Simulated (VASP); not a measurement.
# Cr (Fd-3m) in VASP: a series of runs

Runs on Cr. Level: PBEsol. Tasks: single point.

Everything below comes from runs of VASP 6.6.1. Logs are shortened: lines on timing, memory, paths and dates and some standing lists are left out, and cuts for length are marked.

## 1. The cell of the first run

It takes space group Fd-3m (No. 227, cubic). Conventional cell: a = 4.945 Å, b = 4.945 Å, c = 4.945 Å, α = 90.00°, β = 90.00°, γ = 90.00°. Within 2.8 Å of Cr (site symmetry -43m) lie 4 Cr at 2.14 Å.

This isn't the form of Cr at room conditions, which is bcc.

## 2. Single point, PBEsol (15.12 Å³/atom)

The input, INCAR:

```
PREC = Accurate ; ENCUT = 500
EDIFF = 1E-6 ; ISMEAR = -1
SIGMA = 0.1 ; LREAL = False
LASPH = True ; NELM = 120
ALGO = Normal ; ISIF = 2
LWAVE = False ; LCHARG = True
GGA = PS ; LELF = True
LVHAR = True ; NBANDS = 19
GGA_COMPAT = False
```

The input, KPOINTS:

```
Automatic mesh
0
Gamma
  12 12 12
```

The input, POSCAR:

```
Cr
1.0
    0.0000000000      2.4726933190      2.4726933190
    2.4726933190      0.0000000000      2.4726933190
    2.4726933190      2.4726933190      0.0000000000
Cr
2
Direct
    0.1250000000      0.1250000000      0.1250000000
    0.8750000000      0.8750000000      0.8750000000
```

Potentials or basis: VASP PAW PBE potentials, release 64 (Cr_pv).

Command:

```sh
$ cat potpaw_PBE.64/Cr_pv/POTCAR > POTCAR
$ mpirun -np 1 vasp_std > vasp.out
```

OUTCAR:

```text
PREC = Accurate
   ENCUT = 500
   EDIFF = 1E-6
   ISMEAR = -1
   LREAL = False
   LASPH = True
   NELM = 120
   ISIF = 2
   GGA = PS

 ion  position               nearest neighbor table
   1  0.125  0.125  0.125-   2 2.14   2 2.14   2 2.14   2 2.14
   2  0.875  0.875  0.875-   1 2.14   1 2.14   1 2.14   1 2.14

  LATTYP: Found a face centered cubic cell.
 ALAT       =     4.9453866380

  Lattice vectors:

 A1 = (   0.0000000000,   2.4726933190,   2.4726933190)
 A2 = (   2.4726933190,   0.0000000000,   2.4726933190)
 A3 = (   2.4726933190,   2.4726933190,   0.0000000000)

Analysis of symmetry for initial positions (statically):
=====================================================================
 Subroutine PRICEL returns:
 Original cell was already a primitive cell.

 Routine SETGRP: Setting up the symmetry group for a
 face centered cubic supercell.

 Subroutine GETGRP returns: Found 48 space group operations
 (whereof 12 operations were pure point group operations)
 out of a pool of 48 trial point group operations.

The static configuration has the point symmetry D_3d.
 The point group associated with its full space group is O_h .

Analysis of symmetry for dynamics (positions and initial velocities):
=====================================================================
 Subroutine PRICEL returns:
 Original cell was already a primitive cell.

 Routine SETGRP: Setting up the symmetry group for a
 face centered cubic supercell.

 Subroutine GETGRP returns: Found 48 space group operations
 (whereof 12 operations were pure point group operations)
 out of a pool of 48 trial point group operations.

The dynamic configuration has the point symmetry D_3d.
 The point group associated with its full space group is O_h .

 Subroutine INISYM returns: Found 48 space group operations
 (whereof 12 operations are pure point group operations),
 and found     1 'primitive' translations

----------------------------------------------------------------------------------------

                                     Primitive cell

  volume of cell :      30.2371

  direct lattice vectors                    reciprocal lattice vectors
     0.000000000  2.472693319  2.472693319    -0.202208659  0.202208659  0.202208659
     2.472693319  0.000000000  2.472693319     0.202208659 -0.202208659  0.202208659
     2.472693319  2.472693319  0.000000000     0.202208659  0.202208659 -0.202208659

  length of vectors
     3.496916427  3.496916427  3.496916427     0.350235671  0.350235671  0.350235671

  position of ions in fractional coordinates (direct lattice)
     0.125000000  0.125000000  0.125000000
     0.875000000  0.875000000  0.875000000

  ion indices of the primitive-cell ions
   primitive index   ion index
                 1           1
                 2           2

----------------------------------------------------------------------------------------

 KPOINTS: Automatic mesh

Automatic generation of k-mesh.
 Grid dimensions read from file:
 generate k-points for:   12   12   12

 Generating k-lattice:

  Cartesian coordinates                     Fractional coordinates (reciprocal lattice)
    -0.016850722  0.016850722  0.016850722     0.083333333  0.000000000  0.000000000
     0.016850722 -0.016850722  0.016850722     0.000000000  0.083333333  0.000000000
     0.016850722  0.016850722 -0.016850722     0.000000000  0.000000000  0.083333333

  Length of vectors
     0.029186306  0.029186306  0.029186306

  Shift w.r.t. Gamma in fractional coordinates (k-lattice)
     0.000000000  0.000000000  0.000000000

 Subroutine IBZKPT returns following result:
 ===========================================

 Found     72 irreducible k-points:

 Following reciprocal coordinates:
            Coordinates               Weight
  0.000000  0.000000  0.000000      1.000000
  0.083333  0.000000  0.000000      8.000000
  0.166667  0.000000  0.000000      8.000000
  0.250000  0.000000  0.000000      8.000000
  0.333333  0.000000  0.000000      8.000000
  0.416667  0.000000  0.000000      8.000000
[... 16 lines left out ...]
  0.500000  0.166667  0.000000     24.000000
 -0.416667  0.166667  0.000000     24.000000
 [... further k-points ...]
   k-points           NKPTS =     72   k-points in BZ     NKDIM =     72   number of bands    NBANDS=     19
   number of dos      NEDOS =    301   number of ions     NIONS =      2
   total plane-waves  NPLWV =  21952
   dimension x,y,z NGX =    28 NGY =   28 NGZ =   28
   dimension x,y,z NGXF=    56 NGYF=   56 NGZF=   56
   ions per type =               2
   NGX,Y,Z   is equivalent  to a cutoff of  13.31, 13.31, 13.31 a.u.
   NGXF,Y,Z  is equivalent  to a cutoff of  26.62, 26.62, 26.62 a.u.
 SYSTEM =  unknown system
   PREC   = accura    normal or accurate (medium, high low for compatibility)
   ISTART =      0    job   : 0-new  1-cont  2-samecut
   ICHARG =      2    charge: 1-file 2-atom 10-const
   ISPIN  =      1    spin polarized calculation?
   LNONCOLLINEAR =      F non collinear calculations
   LSORBIT =      F    spin-orbit coupling
   LASPH  =      T    aspherical Exc in radial PAW
   ENCUT  =  500.0 eV  36.75 Ry    6.06 a.u.   6.38  6.38  6.38*2*pi/ulx,y,z
   NELM   =    120;   NELMIN=  2; NELMDL= -5     # of ELM steps
   EDIFF  = 0.1E-05   stopping-criterion for ELM
   LREAL  =      F    real-space projection
   EDIFFG = 0.1E-04   stopping-criterion for IOM
   NSW    =      0    number of steps for IOM
   IBRION =     -1    ionic relax: 0-MD 1-quasi-New 2-CG
   NFREE  =      0    steps in history (QN), initial steepest desc. (CG)
   ISIF   =      2    stress and relaxation
   ISYM   =      2    0-nonsym 1-usesym 2-fastsym
   POTIM  = 0.5000    time-step for ionic-motion
   TEBEG  =    0.0;   TEEND  =   0.0 temperature during run
   PSTRESS=    0.0 pullay stress
   NELECT =      24.0000    total number of electrons
   NUPDOWN=      -1.0000    fix difference up-down
   EMIN   =  10.00;   EMAX   =-10.00  energy-range for DOS
   EFERMI =   0.00;   METHOD = LEGACY
   ISMEAR =    -1;   SIGMA  =   0.10  broadening in eV -4-tet -1-fermi 0-gaus
   EFERMI_NEDOS =   21; number of points for ismear=-14 and -15
   IALGO  =     38    algorithm
   IMIX   =      4    mixing-type and parameters
     AMIX     =   0.40;   BMIX     =  1.00
     AMIX_MAG =   1.60;   BMIX_MAG =  1.00
  volume/ion in A,a.u.               =      15.12       102.03
  Fermi-wavevector in a.u.,A,eV,Ry     =   1.515764  2.864379 31.259946  2.297541
  Thomas-Fermi vector in A             =   2.625244
   LORBIT       =      0    0 simple, 1 ext, 2 COOP (PROOUT), +10 PAW based schemes
   GGA     = PS    functional components
   LHFCALC =     F    Hartree Fock is set to
   AEXX    =    0.0000 exact exchange contribution
   IVDW    =     0    specifies the selected vdW correction
   LEPSILON=     F    determine dielectric tensor
   LRPA    =     F    only Hartree local field effects (RPA)
 non-spin polarized calculation
  energy-cutoff  :      500.00
  volume of cell :       30.24
 maximum number of plane-waves:       781
 NGX is ok and might be reduce to    28

 number of electron      23.9999985 magnetization

 Free energy of the ion-electron system (eV)
  ---------------------------------------------------
  ext. energy  EPLUGINS =         0.00000000
  ---------------------------------------------------
  free energy    TOTEN  =       -15.98610429 eV

  energy without entropy =      -15.86562553  energy(sigma->0) =      -15.92586491

 E-fermi :   7.0922     XC(G=0): -11.9450

 val. band max:        7.0901256775   @ k =  -0.3333   0.5000   0.1667
 cond. band min:       7.0926155267   @ k =  -0.2500   0.4167   0.1667
 fundamental gap:      0.0024898492
 Fermi energy:         7.0921752839

 k-point     1 :       0.0000    0.0000    0.0000
  band No.  band energies     occupation
      1     -35.5243      2.00000
      2     -35.5243      2.00000
      3     -35.5243      2.00000
      4     -34.5102      2.00000
      5     -34.5102      2.00000
      6     -34.5102      2.00000
[... 11 lines left out ...]
     18      15.5339      0.00000
     19      15.5354      0.00000

 k-point     2 :       0.0833    0.0000    0.0000
  band No.  band energies     occupation
      1     -35.5338      2.00000
      2     -35.5338      2.00000
      3     -35.5253      2.00000
      4     -34.5111      2.00000
      5     -34.5004      2.00000
      6     -34.5004      2.00000
[... 11 lines left out ...]
     18      15.5340      0.00000
     19      15.5354      0.00000

 k-point     3 :       0.1667    0.0000    0.0000
  band No.  band energies     occupation
      1     -35.5590      2.00000
      2     -35.5590      2.00000
      3     -35.5286      2.00000
      4     -34.5134      2.00000
      5     -34.4746      2.00000
      6     -34.4746      2.00000
[... 11 lines left out ...]
     18      15.5341      0.00000
     19      15.5363      0.00000

 k-point     4 :       0.2500    0.0000    0.0000
  band No.  band energies     occupation
      1     -35.5916      2.00000
      2     -35.5916      2.00000
      3     -35.5337      2.00000
      4     -34.5153      2.00000
      5     -34.4412      2.00000
      6     -34.4412      2.00000
[... 11 lines left out ...]
     18      15.5239      0.00000
     19      15.5358      0.00000

 k-point     5 :       0.3333    0.0000    0.0000
  band No.  band energies     occupation
      1     -35.6222      2.00000
      2     -35.6222      2.00000
      3     -35.5400      2.00000
      4     -34.5159      2.00000
      5     -34.4096      2.00000
      6     -34.4096      2.00000
[... 11 lines left out ...]
     18      13.6273      0.00000
     19      15.5350      0.00000

 k-point     6 :       0.4167    0.0000    0.0000
  band No.  band energies     occupation
      1     -35.6437      2.00000
      2     -35.6437      2.00000
      3     -35.5452      2.00000
      4     -34.5155      2.00000
      5     -34.3874      2.00000
      6     -34.3874      2.00000
[... 11 lines left out ...]
     18      12.1460      0.00000
     19      15.5347      0.00000

 k-point     7 :       0.5000    0.0000    0.0000
  band No.  band energies     occupation
      1     -35.6514      2.00000
      2     -35.6514      2.00000
      3     -35.5474      2.00000
      4     -34.5152      2.00000
      5     -34.3796      2.00000
      6     -34.3796      2.00000
[... 11 lines left out ...]
     18      11.5297      0.00000
     19      15.5346      0.00000

 k-point     8 :       0.0833    0.0833    0.0000
  band No.  band energies     occupation
      1     -35.5454      2.00000
      2     -35.5454      2.00000
      3     -35.5079      2.00000
      4     -34.5293      2.00000
      5     -34.4887      2.00000
      6     -34.4887      2.00000
[... 256 lines left out ...]
 k-point    20 :       0.2500    0.1667    0.0000
  band No.  band energies     occupation
      1     -35.6347      2.00000
      2     -35.6323      2.00000
      3     -35.4315      2.00000
      4     -34.6171      2.00000
      5     -34.4002      2.00000
      6     -34.3991      2.00000
[... 11 lines left out ...]
     18      15.5341      0.00000
     19      15.5402      0.00000

 k-point    21 :       0.3333    0.1667    0.0000
  band No.  band energies     occupation
      1     -35.6758      2.00000
      2     -35.6620      2.00000
      3     -35.4087      2.00000
      4     -34.6425      2.00000
      5     -34.3696      2.00000
      6     -34.3610      2.00000
[... 11 lines left out ...]
     18      14.8126      0.00000
     19      15.5363      0.00000

 k-point    22 :       0.4167    0.1667    0.0000
  band No.  band energies     occupation
      1     -35.7151      2.00000
      2     -35.6813      2.00000
      3     -35.3921      2.00000
      4     -34.6599      2.00000
      5     -34.3496      2.00000
      6     -34.3256      2.00000
[... 11 lines left out ...]
     18      13.0052      0.00000
     19      15.5348      0.00000

 k-point    23 :       0.5000    0.1667    0.0000
  band No.  band energies     occupation
      1     -35.7435      2.00000
      2     -35.6862      2.00000
      3     -35.3854      2.00000
      4     -34.6662      2.00000
      5     -34.3443      2.00000
      6     -34.3003      2.00000
[... 11 lines left out ...]
     18      11.7151      0.00000
     19      15.5350      0.00000

 k-point    24 :      -0.4167    0.1667    0.0000
  band No.  band energies     occupation
      1     -35.7541      2.00000
      2     -35.6755      2.00000
      3     -35.3918      2.00000
      4     -34.6588      2.00000
      5     -34.3549      2.00000
      6     -34.2909      2.00000
[... 11 lines left out ...]
     18      11.5540      0.00000
     19      15.5350      0.00000

 [... further k-points ...]

------------------------ aborting loop because EDIFF is reached ----------------------------------------

  FORCE on cell =-STRESS in cart. coord.  units (eV):
  Direction    XX          YY          ZZ          XY          YZ          ZX
  --------------------------------------------------------------------------------------
  -------------------------------------------------------------------------------------
  Total        1.0195380      1.0195380      1.0195380      0.0000000     -0.0000000      0.0000000
  in kB       54.0223214     54.0223214     54.0223214      0.0000000     -0.0000000      0.0000000
  external PRESSURE =      54.0223214 kB  Pullay stress =       0.0000000 kB

 VOLUME and BASIS-vectors are now :
 -----------------------------------------------------------------------------
  energy-cutoff  :      500.00
  volume of cell :       30.24
      direct lattice vectors                 reciprocal lattice vectors
     0.000000000  2.472693319  2.472693319    -0.202208659  0.202208659  0.202208659
     2.472693319  0.000000000  2.472693319     0.202208659 -0.202208659  0.202208659
     2.472693319  2.472693319  0.000000000     0.202208659  0.202208659 -0.202208659

 POSITION                                       TOTAL-FORCE (eV/Angst)
 -----------------------------------------------------------------------------------
      0.61817      0.61817      0.61817        -0.000000     -0.000000     -0.000000
      4.32721      4.32721      4.32721         0.000000      0.000000      0.000000
 -----------------------------------------------------------------------------------
    total drift:                                0.000000     -0.000000     -0.000000

  FREE ENERGIE OF THE ION-ELECTRON SYSTEM (eV)
  ---------------------------------------------------
  free  energy   TOTEN  =       -15.9861042925 eV

  energy  without entropy=      -15.8656255282  energy(sigma->0) =      -15.92586491
```

Wall time 36 s (1 thread of Intel Xeon 8259CL, shared host); peak memory 0.17 GiB.

What came out:

```
Free energy            : -15.9861 eV
Pressure               : 5.4 GPa
Band gap on the k mesh : zero (bands 12 and 13 overlap by 0.60 eV)
```

Caveat: the cell stands under pressure; the PAW data sets were made with another functional, which shifts forces and pressure a little; the run has no spin polarisation. Spin polarisation is off, so any magnetic state and its effect on volume and gap are missing.

## 3. Single point, PBEsol (15.75 Å³/atom)

This run uses another cell than the first one, of 15.75 Å³/atom.

The input, INCAR:

```
SYSTEM = Cr
PREC     = Accurate       ! precision mode
ENCUT    = 500            ! plane-wave cutoff, eV
EDIFF    = 1E-6           ! SCF threshold, eV
ISMEAR   = -1             ! smearing method
SIGMA    = 0.1            ! smearing width, eV
LREAL    = .FALSE.        ! projectors in reciprocal space
LASPH    = .TRUE.         ! aspherical terms in the spheres
NELM     = 120            ! most SCF steps
ALGO     = Normal         ! electronic algorithm
ISIF     = 2              ! what is computed and relaxed
LWAVE    = .FALSE.        ! write WAVECAR
LCHARG   = .FALSE.        ! write CHGCAR
GGA      = PS             ! functional
NBANDS   = 19             ! bands
GGA_COMPAT= .FALSE.
```

The input, KPOINTS:

```
regular mesh
0
G
  12 12 12
  0 0 0
```

The input, POSCAR:

```
Cr
1.0
    0.0000000000      2.5065700399      2.5065700399
    2.5065700399      0.0000000000      2.5065700399
    2.5065700399      2.5065700399      0.0000000000
Cr
2
Direct
    0.1250000000      0.1250000000      0.1250000000
    0.8750000000      0.8750000000      0.8750000000
```

Potentials or basis: VASP PAW PBE potentials, release 64 (Cr_pv).

Command:

```sh
$ cat potpaw_PBE.64/Cr_pv/POTCAR > POTCAR
$ mpirun -np 1 vasp_std > vasp.out
```

It took 41 s on 1 thread of Intel Xeon 8259CL, shared host; peak memory 0.17 GiB.

It converged, with:

| Property | Result |
| --- | --- |
| Free energy | -16.0088 eV |
| Pressure | 0.2 GPa |
| Band gap on the k mesh | zero (bands 12 and 13 overlap by 0.55 eV) |

Levels at points of the mesh, in eV from the Fermi level:
```csv
k point,band 8,band 9,band 10,band 11,band 12,band 13,band 14,band 15,band 16,band 17
"(0.00, 0.00, 0.00)",-1.69,-1.69,-1.11,-1.11,-1.11,1.12,1.12,1.12,3.30,3.30
"(0.50, 0.00, 0.00)",-2.10,-1.59,-1.59,-1.16,-1.16,0.02,1.90,1.90,2.93,2.93
"(0.50, 0.50, 0.00)",-2.82,-1.06,-1.06,-0.01,-0.01,0.74,0.74,3.17,3.17,4.28
```

Caveat: the PAW data sets were made with another functional, which shifts forces and pressure a little; the run has no spin polarisation.

## 4. Single point, PBEsol (16.38 Å³/atom)

This run uses another cell than the first one, of 16.38 Å³/atom.

The input, INCAR:

```
SYSTEM = Cr
PREC = Accurate
ENCUT = 500
EDIFF = 1E-6
ISMEAR = -1
SIGMA = 0.1
LREAL = .False.
LASPH = .True.
NELM = 120
ALGO = Normal
ISIF = 2
LWAVE = .False.
LCHARG = .False.
GGA = PS
NBANDS = 19
GGA_COMPAT = .False.
```

The input, KPOINTS:

```
Automatic mesh
0
Gamma
  12 12 12
  0 0 0
```

The input, POSCAR:

```
Cr
1.0
    0.0000000000      2.5395550072      2.5395550072
    2.5395550072      0.0000000000      2.5395550072
    2.5395550072      2.5395550072      0.0000000000
Cr
2
Direct
    0.1250000000      0.1250000000      0.1250000000
    0.8750000000      0.8750000000      0.8750000000
```

Command:

```sh
$ cat potpaw_PBE.64/Cr_pv/POTCAR > POTCAR
$ mpirun -np 1 vasp_std > vasp.out
```

It took 40 s on 1 thread of Intel Xeon 8259CL, shared host; peak memory 0.17 GiB.

It converged, with:

```yaml
Free_energy: -15.9946 eV
Pressure: -4.0 GPa
Band_gap_on_the_k_mesh: zero (bands 12 and 13 overlap by 0.50 eV)
```

Levels at points of the mesh, in eV from the Fermi level:
```csv
k point,band 9,band 10,band 11,band 12,band 13,band 14,band 15,band 16
"(0.00, 0.00, 0.00)",-1.57,-1.05,-1.05,-1.05,1.09,1.09,1.09,3.16
"(0.50, 0.00, 0.00)",-1.47,-1.47,-1.08,-1.08,-0.02,1.83,1.83,2.81
"(0.50, 0.50, 0.00)",-0.99,-0.99,-0.08,-0.08,0.75,0.75,3.04,3.04
```

Caveat: the cell stands under tension; the PAW data sets were made with another functional, which shifts forces and pressure a little; the run has no spin polarisation. Spin polarisation is off, so any magnetic state and its effect on volume and gap are missing.

## 5. Overview

```tsv
cell	gap on the mesh (eV)	pressure (GPa)
a = 3.497 Å, angles 60.0°, 2 atoms	none	5.4
a = 3.545 Å, angles 60.0°, 2 atoms	none	0.2
a = 3.591 Å, angles 60.0°, 2 atoms	none	-4.0
```

Alike in all rows: task single point; level PBEsol; potentials or basis VASP PAW PBE potentials, release 64 (Cr_pv); no spin polarisation; k mesh 12 × 12 × 12; cutoff (eV) 500; smearing fermi-dirac 0.1 eV.

Caveats: the PAW data sets were made with another functional, which shifts forces and pressure a little; the run has no spin polarisation; the cell stands under pressure (at least some runs); the cell stands under tension (at least some runs).

Absolute energies hang on the potentials; compare differences alone.

The gap in the log of VASP goes by the Fermi energy; the results here count the filled bands.